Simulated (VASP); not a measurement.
# TiAl3 (Pm-3m) in VASP: relaxation of volume and atoms at fixed shape with LDA

Aim: the relaxation of volume and atoms at fixed shape of TiAl3 with LDA.

All numbers are computed with VASP 6.6.1; they aren't measurements. Logs are shortened: lines on timing, memory, paths and dates and some standing lists are left out, and cuts for length are marked.

**1. The cell of the first run**

It takes space group Pm-3m (No. 221, cubic). Conventional cell: a = 3.956 Å, b = 3.956 Å, c = 3.956 Å, α = 90.00°, β = 90.00°, γ = 90.00°. Ti (site symmetry m-3m) has 12 Al at 2.80 Å within 3.7 Å. Al (site symmetry 4/mmm) has 4 Ti at 2.80 Å and 8 Al at 2.80 Å within 3.7 Å.

**2. Relaxation of volume and atoms at fixed shape, LDA**

File INCAR:

```
  PREC = Accurate
  ENCUT = 500
  EDIFF = 1E-7
  ISMEAR = -1
  SIGMA = 0.1
  LREAL = False
  LASPH = True
  NELM = 120
  ALGO = Normal
  ISIF = 8
  LWAVE = False
  LCHARG = False
  GGA = CA
  IBRION = 2
  NSW = 80
  EDIFFG = -0.01
  GGA_COMPAT = False
  NELMIN = 4
```

File KPOINTS:

```
regular mesh
0
Gamma
  6 6 6
```

File POSCAR:

```
TiAl3
1.0
    3.9556710000      0.0000000000      0.0000000000
    0.0000000000      3.9556710000      0.0000000000
    0.0000000000      0.0000000000      3.9556710000
Ti Al
1 3
Direct
    0.0000000000      0.0000000000      0.0000000000
    0.5000000000      0.5000000000      0.0000000000
    0.5000000000      0.0000000000      0.5000000000
    0.0000000000      0.5000000000      0.5000000000
```

Potentials or basis: VASP PAW LDA potentials, release 64 (Ti_sv, Al).

Launch:

```bash
> cat potpaw_LDA.64/Ti_sv/POTCAR potpaw_LDA.64/Al/POTCAR > POTCAR
> mpirun -np 1 vasp_std > vasp.out
```

OUTCAR:

```text
PREC = Accurate
   ENCUT = 500
   EDIFF = 1E-7
   ISMEAR = -1
   LREAL = False
   LASPH = True
   NELM = 120
   ISIF = 8
   GGA = CA
   IBRION = 2
   NSW = 80
   EDIFFG = -0.01
   NELMIN = 4

 ion  position               nearest neighbor table
   1  0.000  0.000  0.000-   2 2.80   3 2.80   4 2.80   3 2.80   4 2.80   2 2.80   4 2.80   4 2.80
                             2 2.80   3 2.80   3 2.80   2 2.80
   2  0.500  0.500  0.000-   1 2.80   3 2.80   4 2.80   3 2.80   4 2.80   1 2.80   3 2.80   3 2.80
                             1 2.80   4 2.80   4 2.80   1 2.80
   3  0.500  0.000  0.500-   1 2.80   2 2.80   4 2.80   1 2.80   2 2.80   2 2.80   4 2.80   2 2.80
                             1 2.80   4 2.80   1 2.80   4 2.80
   4  0.000  0.500  0.500-   1 2.80   2 2.80   3 2.80   1 2.80   2 2.80   1 2.80   3 2.80   1 2.80
                             2 2.80   3 2.80   2 2.80   3 2.80

  LATTYP: Found a simple cubic cell.
 ALAT       =     3.9556710000

  Lattice vectors:

 A1 = (   3.9556710000,   0.0000000000,   0.0000000000)
 A2 = (   0.0000000000,   3.9556710000,   0.0000000000)
 A3 = (   0.0000000000,   0.0000000000,   3.9556710000)

Analysis of symmetry for initial positions (statically):
=====================================================================
 Subroutine PRICEL returns:
 Original cell was already a primitive cell.

 Routine SETGRP: Setting up the symmetry group for a
 simple cubic supercell.

 Subroutine GETGRP returns: Found 48 space group operations
 (whereof 48 operations were pure point group operations)
 out of a pool of 48 trial point group operations.

The static configuration has the point symmetry O_h .

Analysis of symmetry for dynamics (positions and initial velocities):
=====================================================================
 Subroutine PRICEL returns:
 Original cell was already a primitive cell.

 Routine SETGRP: Setting up the symmetry group for a
 simple cubic supercell.

 Subroutine GETGRP returns: Found 48 space group operations
 (whereof 48 operations were pure point group operations)
 out of a pool of 48 trial point group operations.

The dynamic configuration has the point symmetry O_h .

 Subroutine INISYM returns: Found 48 space group operations
 (whereof 48 operations are pure point group operations),
 and found     1 'primitive' translations

----------------------------------------------------------------------------------------

                                     Primitive cell

  volume of cell :      61.8957

  direct lattice vectors                    reciprocal lattice vectors
     3.955671000  0.000000000  0.000000000     0.252801611  0.000000000  0.000000000
     0.000000000  3.955671000  0.000000000     0.000000000  0.252801611  0.000000000
     0.000000000  0.000000000  3.955671000     0.000000000  0.000000000  0.252801611

  length of vectors
     3.955671000  3.955671000  3.955671000     0.252801611  0.252801611  0.252801611

  position of ions in fractional coordinates (direct lattice)
     0.000000000  0.000000000  0.000000000
     0.500000000  0.500000000  0.000000000
     0.500000000  0.000000000  0.500000000
     0.000000000  0.500000000  0.500000000

  ion indices of the primitive-cell ions
   primitive index   ion index
                 1           1
                 2           2
                 3           3
                 4           4

----------------------------------------------------------------------------------------

 KPOINTS: regular mesh

Automatic generation of k-mesh.
 Grid dimensions read from file:
 generate k-points for:    6    6    6

 Generating k-lattice:

  Cartesian coordinates                     Fractional coordinates (reciprocal lattice)
     0.042133602  0.000000000  0.000000000     0.166666667  0.000000000  0.000000000
     0.000000000  0.042133602  0.000000000     0.000000000  0.166666667  0.000000000
     0.000000000  0.000000000  0.042133602     0.000000000  0.000000000  0.166666667

  Length of vectors
     0.042133602  0.042133602  0.042133602

  Shift w.r.t. Gamma in fractional coordinates (k-lattice)
     0.000000000  0.000000000  0.000000000

 Subroutine IBZKPT returns following result:
 ===========================================

 Found     20 irreducible k-points:

 Following reciprocal coordinates:
            Coordinates               Weight
  0.000000  0.000000  0.000000      1.000000
  0.166667  0.000000  0.000000      6.000000
  0.333333  0.000000  0.000000      6.000000
  0.500000  0.000000  0.000000      3.000000
  0.166667  0.166667  0.000000     12.000000
  0.333333  0.166667  0.000000     24.000000
[... 12 lines left out ...]
  0.500000  0.500000  0.333333      6.000000
  0.500000  0.500000  0.500000      1.000000
   k-points           NKPTS =     20   k-points in BZ     NKDIM =     20   number of bands    NBANDS=     14
   number of dos      NEDOS =    301   number of ions     NIONS =      4
   total plane-waves  NPLWV =  27000
   dimension x,y,z NGX =    30 NGY =   30 NGZ =   30
   dimension x,y,z NGXF=    60 NGYF=   60 NGZF=   60
   ions per type =               1   3
   NGX,Y,Z   is equivalent  to a cutoff of  12.61, 12.61, 12.61 a.u.
   NGXF,Y,Z  is equivalent  to a cutoff of  25.22, 25.22, 25.22 a.u.
 SYSTEM =  unknown system
   PREC   = accura    normal or accurate (medium, high low for compatibility)
   ISTART =      0    job   : 0-new  1-cont  2-samecut
   ICHARG =      2    charge: 1-file 2-atom 10-const
   ISPIN  =      1    spin polarized calculation?
   LNONCOLLINEAR =      F non collinear calculations
   LSORBIT =      F    spin-orbit coupling
   LASPH  =      T    aspherical Exc in radial PAW
   ENCUT  =  500.0 eV  36.75 Ry    6.06 a.u.   7.21  7.21  7.21*2*pi/ulx,y,z
   NELM   =    120;   NELMIN=  4; NELMDL= -5     # of ELM steps
   EDIFF  = 0.1E-06   stopping-criterion for ELM
   LREAL  =      F    real-space projection
   EDIFFG = -.1E-01   stopping-criterion for IOM
   NSW    =     80    number of steps for IOM
   IBRION =      2    ionic relax: 0-MD 1-quasi-New 2-CG
   NFREE  =      1    steps in history (QN), initial steepest desc. (CG)
   ISIF   =      8    stress and relaxation
   ISYM   =      2    0-nonsym 1-usesym 2-fastsym
   POTIM  = 0.5000    time-step for ionic-motion
   TEBEG  =    0.0;   TEEND  =   0.0 temperature during run
   PSTRESS=    0.0 pullay stress
   NELECT =      21.0000    total number of electrons
   NUPDOWN=      -1.0000    fix difference up-down
   EMIN   =  10.00;   EMAX   =-10.00  energy-range for DOS
   EFERMI =   0.00;   METHOD = LEGACY
   ISMEAR =    -1;   SIGMA  =   0.10  broadening in eV -4-tet -1-fermi 0-gaus
   EFERMI_NEDOS =   21; number of points for ismear=-14 and -15
   IALGO  =     38    algorithm
   IMIX   =      4    mixing-type and parameters
     AMIX     =   0.40;   BMIX     =  1.00
     AMIX_MAG =   1.60;   BMIX_MAG =  1.00
  volume/ion in A,a.u.               =      15.47       104.42
  Fermi-wavevector in a.u.,A,eV,Ry     =   1.141812  2.157711 17.738373  1.303734
  Thomas-Fermi vector in A             =   2.278511
   LORBIT       =      0    0 simple, 1 ext, 2 COOP (PROOUT), +10 PAW based schemes
   GGA     = CA    functional components
   LHFCALC =     F    Hartree Fock is set to
   AEXX    =    0.0000 exact exchange contribution
   IVDW    =     0    specifies the selected vdW correction
   LEPSILON=     F    determine dielectric tensor
   LRPA    =     F    only Hartree local field effects (RPA)
 conjugate gradient relaxation of ions
 non-spin polarized calculation
  energy-cutoff  :      500.00
  volume of cell :       61.90
 maximum number of plane-waves:      1596
 NGX is ok and might be reduce to    30

--------------------------------------- Ionic step        1  -------------------------------------------

 number of electron      20.9999997 magnetization

 Free energy of the ion-electron system (eV)
  ---------------------------------------------------
  ext. energy  EPLUGINS =         0.00000000
  ---------------------------------------------------
  free energy    TOTEN  =       -22.72472184 eV

  energy without entropy =      -22.66376103  energy(sigma->0) =      -22.69424143

------------------------ aborting loop because EDIFF is reached ----------------------------------------

  FORCE on cell =-STRESS in cart. coord.  units (eV):
  Direction    XX          YY          ZZ          XY          YZ          ZX
  --------------------------------------------------------------------------------------
  -------------------------------------------------------------------------------------
  Total       -1.3587410     -1.3587410     -1.3587410      0.0000000     -0.0000000      0.0000000
  in kB      -35.1711667    -35.1711667    -35.1711667      0.0000000     -0.0000000      0.0000000
  external PRESSURE =     -35.1711667 kB  Pullay stress =       0.0000000 kB
[... 61 lines left out ...]
  energy  without entropy=      -22.6813260783  energy(sigma->0) =      -22.71053611

--------------------------------------- Ionic step        3  -------------------------------------------

 number of electron      20.9999995 magnetization

 Free energy of the ion-electron system (eV)
  ---------------------------------------------------
  ext. energy  EPLUGINS =         0.00000000
  ---------------------------------------------------
  free energy    TOTEN  =       -22.74661678 eV

  energy without entropy =      -22.68732300  energy(sigma->0) =      -22.71696989

 E-fermi :   9.1840     XC(G=0): -11.1554

 val. band max:        9.0934197644   @ k =   0.1667   0.1667   0.0000
 cond. band min:       9.1843625649   @ k =   0.3333   0.3333   0.0000
 fundamental gap:      0.0909428005
 Fermi energy:         9.1839635161

 k-point     1 :       0.0000    0.0000    0.0000
  band No.  band energies     occupation
      1     -46.9564      2.00000
      2     -23.6551      2.00000
      3     -23.6551      2.00000
      4     -23.6551      2.00000
      5      -1.7269      2.00000
      6       6.0609      2.00000
      7       6.0609      2.00000
      8       7.0794      2.00000
      9       7.0794      2.00000
     10       7.0794      2.00000
     11       9.3743      0.25938
     12       9.3743      0.25938
     13       9.3743      0.25938
     14       9.9885      0.00064
[... 352 lines left out ...]
  FREE ENERGIE OF THE ION-ELECTRON SYSTEM (eV)
  ---------------------------------------------------
  free  energy   TOTEN  =       -22.7466167840 eV

  energy  without entropy=      -22.6873230005  energy(sigma->0) =      -22.71696989

 reached required accuracy - stopping structural energy minimisation
```

Run time: 49 s. Hardware: 1 thread of Intel Xeon 8481C, shared host; peak memory 0.15 GiB.

What came out:

```
Free energy                           : -22.7466 eV
Relaxed volume                        : 14.99 Å³/atom
Relaxed cell                          : a = 3.914 Å, b = 3.914 Å, c = 3.914 Å, α = 90.00°, β = 90.00°, γ = 90.00°
Space group after relaxing (to 0.1 Å) : Pm-3m (No. 221)
Energy gained by relaxing             : 5.5 meV/atom
Ionic steps                           : 3
Pressure after relaxing               : 0.0 GPa
Band gap on the k mesh                : zero (an odd number of electrons rules out a gap without spin polarisation)
```

Step by step:
```
step  energy change (eV)  largest force (eV/Å)  pressure (GPa)  volume (Å³)
   1              0.0000                0.0000           -3.52        61.90
   2             -0.0150                0.0000            2.14        58.90
   3             -0.0219                0.0000            0.00        59.95
```

Final structure:
```cif
data_structure
_symmetry_space_group_name_H-M 'P 1'
_symmetry_Int_Tables_number 1
_cell_length_a 3.9138
_cell_length_b 3.9138
_cell_length_c 3.9138
_cell_angle_alpha 90.000
_cell_angle_beta 90.000
_cell_angle_gamma 90.000
_cell_volume 59.95
loop_
_atom_site_label
_atom_site_type_symbol
_atom_site_fract_x
_atom_site_fract_y
_atom_site_fract_z
_atom_site_occupancy
Ti1 Ti 0.00000 0.00000 0.00000 1
Al1 Al 0.50000 0.50000 0.00000 1
Al2 Al 0.50000 0.00000 0.50000 1
Al3 Al 0.00000 0.50000 0.50000 1
```

Levels at points of the mesh, in eV from the Fermi level:
| k point | band 7 | band 8 | band 9 | band 10 | band 11 | band 12 | band 13 | band 14 |
| --- | --- | --- | --- | --- | --- | --- | --- | --- |
| (0.00, 0.00, 0.00) | -3.12 | -2.10 | -2.10 | -2.10 | 0.19 | 0.19 | 0.19 | 0.80 |
| (0.50, 0.00, 0.00) | -2.27 | -2.27 | -2.22 | 0.45 | 0.86 | 0.86 | 1.00 | 1.11 |
| (0.50, 0.50, 0.00) | -6.12 | -5.04 | -1.25 | -1.25 | 0.69 | 0.93 | 1.17 | 1.19 |
| (0.50, 0.50, 0.50) | -5.18 | -5.01 | -3.44 | -3.44 | -3.44 | 0.33 | 1.25 | 1.25 |

The gap in the log of VASP goes by the Fermi energy; the results here count the filled bands.